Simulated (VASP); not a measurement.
Here is a VASP 6.6.1 calculation.

File POSCAR:

```
Ga2AsP
1.0
    4.0504472395      0.0000000000      0.0000000000
    0.0000000000      3.9313280010      0.0000000000
    0.0000000000      0.0000000000      5.5531814462
P Ga As
1 2 1
Direct
    0.0000000000      0.0000000000      0.0016087595
    0.0000000000      0.5000000000      0.7566139500
    0.5000000000      0.0000000000      0.2397933275
    0.5000000000      0.5000000000      0.5019839630
```

File INCAR.step1:

```
SYSTEM = Ga2AsP
  ALGO = Normal
  EDIFF = 1E-4
  ENCUT = 520
  GGA = PE
  ISMEAR = 0
  LASPH = .True.
  LCHARG = .False.
  LREAL = .False.
  LWAVE = .True.
  NBANDS = 26
  NELM = 100
  PREC = Accurate
  SIGMA = 0.01
```

Contents of INCAR.step2:

```
SYSTEM = Ga2AsP
  ALGO = Normal
  EDIFF = 1E-6
  ENCUT = 520
  ISIF = 2
  ISMEAR = 0
  ISTART = 1
  LASPH = .True.
  LCHARG = .True.
  LELF = .True.
  LMIXTAU = .True.
  LREAL = .False.
  LVHAR = .True.
  LWAVE = .False.
  METAGGA = R2SCAN
  NBANDS = 26
  NELM = 100
  PREC = Accurate
  SIGMA = 0.01
```

File KPOINTS:

```
k-points
0
Gamma
  6 6 6
  0 0 0
```

Potentials or basis: VASP PAW PBE potentials, release 64 (P, Ga_d, As).

Run with:

```sh
$ cat potpaw_PBE.64/P/POTCAR potpaw_PBE.64/Ga_d/POTCAR potpaw_PBE.64/As/POTCAR > POTCAR
$ cp INCAR.step1 INCAR
$ mpirun -np 1 vasp_std > vasp.out
$ cp INCAR.step2 INCAR
$ mpirun -np 1 vasp_std > vasp.out
```

Problem. Predict the pressure.

Solution. -2.2 GPa.

Problem. Estimate the band gap on the k mesh.

Solution. 1.21 eV.

Stress tensor (GPa, compression positive):
```
-4.39  0.00  0.00
 0.00 -0.68  0.00
 0.00  0.00 -1.49
```

Caveat: the cell differs from its parent crystal (uniaxial x strain +3.0%); the PAW data sets were made with another functional, which shifts forces and pressure a little. A k mesh can miss the band edges.

Time and hardware: the r2SCAN single point behind this (4 atoms in its input) took 6.3 min of wall time on one MPI rank of Intel Xeon Platinum 8488C (Sapphire Rapids). The host was shared with other jobs, which can slow a run.
